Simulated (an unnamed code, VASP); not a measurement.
Two plane-wave programs on Hg

INCAR

```
PREC     = Accurate       # precision mode
ENCUT    = 600            # plane-wave cutoff, eV
EDIFF    = 1E-6           # SCF threshold, eV
ISMEAR   = -1             # smearing method
SIGMA    = 0.1            # smearing width, eV
LREAL    = False          # projectors in reciprocal space
LASPH    = True           # aspherical terms in the spheres
NELM     = 100            # most SCF steps
ALGO     = Normal         # electronic algorithm
ISIF     = 3              # what is computed and relaxed
LWAVE    = False          # write WAVECAR
LCHARG   = False          # write CHGCAR
GGA      = RP             # functional
IBRION   = 2              # ionic algorithm
NSW      = 80             # ionic steps
EDIFFG   = -0.01          # ionic threshold
```

The input KPOINTS:

```
regular mesh
0
Gamma
  11 11 3
```

Contents of POSCAR:

```
Hg
1.0
    3.1954827370      0.0000000000      0.0000000000
   -1.5977413685      2.7673692276      0.0000000000
    0.0000000000      0.0000000000     10.4364466190
Hg
4
Direct
    0.0000000000      0.0000000000      0.0000000000
    0.0000000000      0.0000000000      0.5000000000
    0.3333333333      0.6666666667      0.2500000000
    0.6666666667      0.3333333333      0.7500000000
```

Input for the unnamed code:

```yaml
crystal:
  lattice:
    - [3.195482737, 0.0, 0.0]
    - [-1.5977413685, 2.7673692276, 0.0]
    - [0.0, 0.0, 10.436446619]
  atoms:
    - { symbol: Hg, position: [0.0, 0.0, 0.0] }
    - { symbol: Hg, position: [0.0, 0.0, 0.5] }
    - { symbol: Hg, position: [0.3333333333, 0.6666666667, 0.25] }
    - { symbol: Hg, position: [0.6666666667, 0.3333333333, 0.75] }
hamiltonian:
  xc: rpbe
  pseudopotentials:
    kind: paw
    paw:
      Hg: "pseudopotentials/Hg.paw"
basis:
  ecutwfc: 420
  fft_grid_basis: typed
kpoints:
  mp_grid: { grid: [11, 11, 3], shift: [0, 0, 0] }
magnetization:
  spin_polarized: false
scf:
  occupations: { method: fermi_dirac, width: 0.1 }
relax:
  max_steps: 60
  f_tol: 0.01
  cell: {}
```

Alike in both runs: task relaxation of cell and atoms; functional RPBE; k mesh 11 × 11 × 3; occupations fermi-dirac, width 0.1 eV; no spin polarisation.

|  | VASP | unnamed code |
| --- | --- | --- |
| version | VASP 6.6.1 | unnamed code |
| potentials or method | VASP PAW PBE potentials, release 64 (Hg), cutoff 600 eV | plane waves (420 eV) with PAW, scalar-relativistic |
| valence electrons in the cell | 48 | 80 |

```tsv
	VASP	unnamed code	unnamed code less VASP
relaxed volume (Å³/atom)	87.23	103.49	+16.261
relaxed length of the cell vector where the two differ most in proportion (Å)	4.977	5.276	+0.2991
```

VASP's potentials were made for PBE, not for RPBE. One of these differences is far larger than is usual between the two programs; its cause wasn't traced. VASP's potentials hold 48 valence electrons a cell and the unnamed code's 80, so a difference there can come from the potentials and not from the codes.

Spin-orbit coupling is off throughout. Noted on VASP's run: the volume moved by over 15 %.

How long it took:

|  | unnamed code | VASP |
| --- | --- | --- |
| wall time | 112 s | not given |
| run on | 2 threads | 1 core |
| processor | Intel Xeon Platinum 8488C (Sapphire Rapids) | Intel Xeon 8259CL |
| launch command | `dft run input.yaml --threads 2 --pin off --max-ram 5120MiB --backend cpu --events-out ev --progress --plain --runs-dir out` | `mpirun -np 1 vasp_std > vasp.out` |

Each run was timed once on a shared host, so it is rough. The unnamed code's time covers its whole relaxation, of 26 steps. The unnamed code was a development build. These times show the scale of the cost.
